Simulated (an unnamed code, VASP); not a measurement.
**BaO in VASP and in the unnamed code**

```
Ba O
1.0
     0.00000    2.78700    2.78700
     2.78700    0.00000    2.78700
     2.78700    2.78700    0.00000
Ba O
1 1
Direct
  0.00000 0.00000 0.00000
  0.50000 0.50000 0.50000
```

Alike in both runs: task single point; functional PBE; k mesh 8 × 8 × 8; occupations gaussian, width 0.02 eV; no spin polarisation.

|  | VASP | unnamed code |
| --- | --- | --- |
| version | VASP 6.6.1 | unnamed code |
| potentials or method | VASP PAW PBE potentials, release 64 (Ba_sv, O_h) | scalar-relativistic, plane waves, PAW |
| plane-wave cutoff (eV) | 1340 | 420 |
| valence electrons in the cell | 16 | 16 |

The unnamed code gave:

- gap on the k mesh at the Fermi level (eV): 2.10
- least direct gap on the mesh (eV): 2.10
- pressure (GPa): 0.0

Task: Which values does VASP return?

Result: gap on the k mesh at the Fermi level (eV): 2.04; least direct gap on the mesh (eV): 2.04; pressure (GPa): 1.5.

Spin-orbit coupling is off throughout.

Cost of the runs:

- unnamed code: 0.8 s of wall time on 4 threads of an Arm Neoverse V2, started by `dft run input.yaml --threads 4 --pin off --max-ram 10240MiB --backend cpu --events-out ev --progress --plain --runs-dir out`.

Each time is that of a single run on a shared host, so it is rough. A time includes anything else that the run computed. The unnamed code was a development build.
